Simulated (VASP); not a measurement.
A run of VASP 6.6.1 is set up as follows.

Contents of INCAR:

```
SYSTEM = Fe
PREC = Accurate ; ENCUT = 520
EDIFF = 1E-8 ; ISMEAR = -1
SIGMA = 0.08 ; LREAL = .False.
LASPH = .True. ; NELM = 60
ALGO = Normal ; ISIF = 2
LWAVE = .False. ; LCHARG = .False.
LEFG = .True. ; NBANDS = 15
```

File KPOINTS:

```
regular mesh
0
Gamma
  17 17 10
  0 0 0
```

Contents of POSCAR:

```
Fe
1.0
    2.4012595311      0.0000000000      0.0000000000
   -1.2006297656      2.0795517550      0.0000000000
    0.0000000000      0.0000000000      3.7900100715
Fe
2
Direct
    0.3333333333      0.6666666667      0.2500000000
    0.6666666667      0.3333333333      0.7500000000
```

Potentials or basis: VASP PAW LDA potentials, release 64 (Fe).

Command:

```sh
$ cat potpaw_LDA.64/Fe/POTCAR > POTCAR
$ mpirun -np 1 vasp_std > vasp.out
```

Q: What does it give for the pressure?

A: 3.0 GPa.

Q: What does it give for the band gap on the k mesh?

A: Zero (bands 8 and 9 overlap by 2.05 eV).

Stress tensor (GPa, compression positive):
```
2.79 0.00 0.00
0.00 2.79 0.00
0.00 0.00 3.52
```

Caveat: the cell stands under pressure; without QUAD_EFG the Cq values of the log hold for a quadrupole moment of 1 mb, not for the nuclei; the run has no spin polarisation. Spin polarisation is off, so any magnetic state and its effect on volume and gap are missing.

The VASP run behind this (2 atoms in its input) took 82 s of wall time on one MPI rank of AMD EPYC 7R13. The host was shared with other jobs.
